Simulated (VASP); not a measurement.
## FePt: single point with PBE

The system is FePt.

```xyz
2
Lattice="2.7235 0.0000 0.0000 0.0000 2.7235 0.0000 0.0000 0.0000 3.7200" Properties=species:S:1:pos:R:3 pbc="T T T"
Pt    1.3618    1.3618    1.8600
Fe    0.0000    0.0000    0.0000
```

```yaml
Program: VASP 6.6.1
Task: single point
Functional: PBE
Potentials_or_basis: VASP PAW PBE potentials, release 64 (Pt_sv_GW, Fe_sv)
Cutoff: 690 eV
k_mesh: 8 × 8 × 6
Occupations: fermi-dirac, width 0.05 eV
Spin: collinear spin, ferromagnetic start
Starting_moments: "[0.0, 2.2] μB"
Fixed_moment: 2.2 μB
```

```yaml
Pressure: -5.0 GPa
Net_moment: 2.20 μB per cell
Site_moments: Pt +0.03; Fe +2.12 μB
Valence_electrons_inside_the_program's_atomic_spheres: Pt 18.01; Fe 13.69
```

Stress tensor (GPa, compression positive):
```
-6.28  0.00  0.00
 0.00 -6.28  0.00
 0.00  0.00 -2.44
```

It took 54 s on 1 thread of AMD EPYC 9R45 96-Core Processor (Zen 5), with other jobs on the host, peak memory 0.22 GiB.

Caveat: the cell stands under tension; the total moment is fixed, so each spin has its own Fermi level and the state may be an excited one.
